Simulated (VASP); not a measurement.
Here is a VASP 6.6.1 calculation.

The input INCAR:

```
PREC = Accurate
ENCUT = 520
EDIFF = 1E-6
ISMEAR = 1
SIGMA = 0.0858
LREAL = F
LASPH = T
NELM = 100
ALGO = Normal
ISIF = 2
LWAVE = F
LCHARG = T
GGA = PE
LELF = T
LVHAR = T
NBANDS = 48
```

KPOINTS

```
Automatic mesh
0
Gamma
  3 3 3
```

Contents of POSCAR:

```
SrBi2O6
1.0
    2.7451510000      4.7392460000     -0.0138100000
   -2.6994700000      4.7128720000     -0.0235490000
    0.0093870000     -0.0207890000      5.3014280000
Sr Bi O
1 2 6
Direct
    0.9963144037      0.0093007872      0.9687561778
    0.3224130165      0.3479938770      0.5235556215
    0.6587915316      0.6509181774      0.4875743636
    0.6138417555      0.3614940609      0.2353322498
    0.9881228146      0.6279449182      0.2748626315
    0.3902374441      0.9955665508      0.2532573819
    0.0060093798      0.4084566813      0.7311071160
    0.3776897137      0.6284272308      0.7326261392
    0.6442227407     -0.0029114346      0.7463479943
```

Potentials or basis: VASP PAW PBE potentials, release 64 (Sr_sv, Bi_d, O).

The run is started by

```sh
$ cat potpaw_PBE.64/Sr_sv/POTCAR potpaw_PBE.64/Bi_d/POTCAR potpaw_PBE.64/O/POTCAR > POTCAR
$ mpirun -np 1 vasp_std > vasp.out
```

Question: Estimate the band gap on the k mesh.

Answer: 1.15 eV, indirect (least direct gap 1.20 eV).

Question: Estimate the largest force.

Answer: 5.259 eV/Å.

Question: Estimate the pressure.

Answer: 9.8 GPa.

Forces on the atoms (eV/Å):
```
Sr   0.319  0.441  1.433
Bi   3.579 -0.557 -3.813
Bi  -1.029  2.337 -1.481
O   -0.685  0.426  2.056
O    0.552  0.658 -0.004
O   -0.557 -0.225  1.351
O   -0.871 -2.586  1.974
O   -0.236  0.851  0.499
O   -1.073 -1.344 -2.015
```

Caveat: the k points lie up to 0.45 Å⁻¹ apart; spin-orbit coupling is left out, which moves the levels of the heavy elements; forces of over 1 eV/Å act on the atoms, so gaps and moduli don't describe the material at rest. A k mesh can miss the band edges.

The PBE single point behind this (9 atoms in its input) took 95 s of wall time on one MPI rank of Intel Xeon Platinum 8488C (Sapphire Rapids). The host was shared, so the time is rough.
